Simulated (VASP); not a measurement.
Set up this calculation in VASP 6.6.1, as the native input.

* Task: electric field gradients
* Functional: PBEsol
* Potentials or basis: VASP PAW PBE potentials, release 64 (Y_sv, C)
* Cutoff: 520 eV
* k mesh: 12 × 12 × 12
* Occupations: fermi-dirac, width 0.05 eV
* Spin: no spin polarisation
* Dipole correction: no
* Further INCAR settings: ALGO = Normal; EDIFF = 1e-08; NBANDS = 20

The structure of Y2C lies in POSCAR:

```
Y2C
1.0
    1.4244564881      0.8224103368      4.3622567745
   -1.4244564881      0.8224103368      4.3622567745
    0.0000000000     -1.6448206738      4.3622567745
Y C
2 1
Direct
    0.2379557514      0.2379557514      0.2379557514
    0.7620442486      0.7620442486      0.7620442486
    0.0000000000      0.0000000000      0.0000000000
```

These files were run (other wordings do the same):

INCAR

```
SYSTEM = Y2C
ALGO = Normal
EDIFF = 1E-8
ENCUT = 520
GGA = PS
ISIF = 2
ISMEAR = -1
LASPH = .TRUE.
LCHARG = .FALSE.
LEFG = .TRUE.
LREAL = .FALSE.
LWAVE = .FALSE.
NBANDS = 20
NELM = 100
PREC = Accurate
SIGMA = 0.05
```

KPOINTS

```
k-points
0
G
  12 12 12
  0 0 0
```

Potentials or basis: VASP PAW PBE potentials, release 64 (Y_sv, C).

Command:

```sh
$ cat potpaw_PBE.64/Y_sv/POTCAR potpaw_PBE.64/C/POTCAR > POTCAR
$ mpirun -np 1 vasp_std > vasp.out
```

It gave:

* Pressure: 158.7 GPa
* Largest force: 0.082 eV/Å
* Band gap on the k mesh: zero (bands 13 and 14 overlap by 1.92 eV)
* Largest electric field gradient by atom: Y +33.5; C +7.1 V/Å²

Caveat: the cell stands under pressure; without QUAD_EFG the Cq values of the log hold for a quadrupole moment of 1 mb, not for the nuclei; the PAW data sets were made with another functional, which shifts forces and pressure a little.

Run time: 2.1 min on 1 thread of Intel(R) Xeon(R) 6975P-C (Granite Rapids), with other jobs on the host, peak memory 0.31 GiB.
